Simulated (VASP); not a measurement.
Input of a VASP 6.6.1 run:

Contents of INCAR:

```
SYSTEM = Si12NO22
  PREC = Accurate
  ENCUT = 520
  EDIFF = 1E-7
  ISMEAR = -1
  SIGMA = 0.05
  LREAL = Auto
  LASPH = .True.
  NELM = 80
  ALGO = Normal
  ISIF = 2
  LWAVE = .False.
  LCHARG = .False.
  NBANDS = 116
  NELECT = 184.0
  LUSENCCL = .False.
```

File KPOINTS:

```
regular mesh
0
Gamma
  2 2 2
  0 0 0
```

Contents of POSCAR:

```
Si12NO22
1.0
   -2.4814000000      4.2979110000      5.4360000000
    4.9628000000      0.0000000000      5.4360000000
    4.9628000000      8.5958220000      0.0000000000
Si O N
12 22 1
Direct
    0.0752293228      0.5980777044      0.9797138733
    0.4330857907      0.9300475794      0.0276061808
    0.0177179171      0.0318713029      0.2588166634
    0.1072646529      0.6475879961      0.4978511733
    0.3913946814      0.8751881000      0.5263051624
   -0.0222336787      0.0044700657      0.7426459473
    0.5998195025      0.0896313805      0.1975230713
    0.9688017618      0.4403720792      0.3149345404
    0.4789127491      0.4455701427      0.4450190601
    0.5652342143      0.0345728129      0.6857443829
    0.9244385964      0.4130174374      0.8162150388
    0.5006775456      0.5074228959      0.0126083892
    0.3121326676      0.5490016223      0.9500773253
    0.2106746315     -0.0177169420      0.1292517672
    0.9854726492      0.5959780498      0.1552760470
    0.5038763625      0.3251904145      0.1609369341
    1.0383145979      0.2175768664      0.3021327417
    0.5846171388      1.0069132145      0.0710927435
    0.1676099672     -0.0378290622      0.6040885070
    0.9832587613      0.5862452858      0.6666233147
    0.4816593108      0.2453134632      0.5750233252
    0.9861105559      0.1993912837      0.7797164244
    0.5376169134      0.8665720122      0.6212357997
    0.8220238288      1.0627754721      0.2071126815
    0.7125356035      0.4759310999      0.3852278923
    0.4715380948     -0.0186337533      0.3565431247
    0.0029606479      0.8625818466      0.4147739912
    0.3499976919      0.6551474516      0.5085885992
    0.7870156402      1.0276285835      0.6852731272
    0.6879669734      0.4613531149      0.8776952545
    0.4320816049      0.0212574312      0.8540591833
   -0.0069053958      0.8163071618      0.8838413332
    0.5082798590      0.6925304795      0.0606660309
    0.0201785045      0.4305777501      0.9363884668
    0.1999243865      0.4784352529      0.3999757999
```

Potentials or basis: VASP PAW LDA potentials, release 64 (Si, O, N).

The run is started by

```bash
$ cat potpaw_LDA.64/Si/POTCAR potpaw_LDA.64/O/POTCAR potpaw_LDA.64/N/POTCAR > POTCAR
$ mpirun -np 1 vasp_std > vasp.out
```

Problem. What does it give for the largest force?

Solution. 0.117 eV/Å.

Forces on the atoms (eV/Å):
```
Si   0.036 -0.004  0.001
Si   0.023 -0.020  0.008
Si   0.014 -0.016  0.011
Si   0.032  0.012  0.004
Si  -0.047 -0.021 -0.047
Si   0.004 -0.017  0.010
Si  -0.020  0.039 -0.015
Si   0.073  0.087  0.029
Si  -0.016 -0.081 -0.014
Si  -0.007 -0.030  0.003
Si  -0.031  0.003 -0.007
Si  -0.003 -0.016 -0.002
O   -0.004 -0.003  0.010
O   -0.008 -0.001  0.003
O    0.003 -0.038  0.038
O    0.034  0.006  0.005
O   -0.037  0.011 -0.024
O   -0.010 -0.010  0.010
O    0.018 -0.002 -0.011
O    0.001  0.012 -0.001
O   -0.021  0.037 -0.040
O    0.004 -0.006  0.009
O   -0.020  0.039  0.003
O    0.006 -0.004 -0.004
O   -0.007  0.018  0.034
O   -0.018 -0.015  0.023
O    0.002 -0.005 -0.005
O    0.046  0.000  0.022
O    0.003  0.005  0.005
O   -0.001 -0.005 -0.013
O    0.012  0.004 -0.012
O   -0.005  0.002 -0.008
O   -0.005  0.024 -0.001
O   -0.006  0.014 -0.010
N   -0.044 -0.018 -0.015
```

Caveat: the k points lie up to 0.47 Å⁻¹ apart; the cell carries a net charge on a neutralising background, which shifts energy and pressure.

Cost: the LDA single point behind this (35 atoms in its input) took 94 s on one NVIDIA H100 GPU, with one MPI rank of AMD EPYC 7R13 (Zen 3). The host and GPU were shared, so the time is rough.
